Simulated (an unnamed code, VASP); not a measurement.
## BaTiO3: VASP beside the unnamed code

```
CELL_PARAMETERS angstrom
3.99514 0.00000 0.00000
0.00000 2.84248 2.84801
0.00000 -2.84248 2.84801
ATOMIC_POSITIONS crystal
Ba 0.00000 0.96490 0.96490
Ti 0.50000 0.51358 0.51358
O 0.00000 0.49471 0.49471
O 0.50000 0.49543 0.98809
O 0.50000 0.98809 0.49543
```

Change from the starting cell: all Ba atoms moved -0.225 Å, as atom 1 along Cartesian [0 0 1].

Alike in both runs: task single point; functional r2SCAN; k mesh 6 × 6 × 6; occupations gaussian, width 0.05 eV; no spin polarisation; Hubbard terms Ti d U = 4.0 eV.

|  | VASP | unnamed code |
| --- | --- | --- |
| version | VASP 6.6.1 | unnamed code |
| potentials or method | VASP PAW PBE potentials, release 64 (Ba_sv, Ti_sv, O) | scalar-relativistic, plane waves, PAW |
| plane-wave cutoff (eV) | 520 | 500 |
| valence electrons in the cell | 40 | 40 |

|  | VASP | unnamed code | unnamed code less VASP |
| --- | --- | --- | --- |
| gap on the k mesh at the Fermi level (eV) | 2.82 | 2.83 | +0.007 |
| least direct gap on the mesh (eV) | 3.12 | 3.09 | -0.028 |
| pressure (GPa) | 5.1 | 1.2 | -3.94 |
| traceless stress, the component that is largest in VASP (GPa) | -1.44 | -1.55 | -0.104 |
| rms of the force components (eV/Å) | 0.576 | 0.463 | -0.1124 |

VASP's potentials were made for PBE, not for r2SCAN. The programs project onto different local orbitals, so the same U acts differently, and such runs can settle in different states. Atom by atom the forces differ by 0.208 eV/Å (rms over components).

Spin-orbit coupling is off throughout.

How long it took:

- unnamed code: 51 s of wall time on 1 thread of an Intel Xeon at 2.5 GHz (Skylake/Cascade Lake), started by `dft run input.yaml --threads 1 --pin off --max-ram 2560MiB --backend cpu --events-out ev --progress --plain --runs-dir out`.

Each run was timed once on a shared host, so it is rough. A run may also have computed things that aren't shown. The unnamed code was a development build. These times show the scale of the cost.
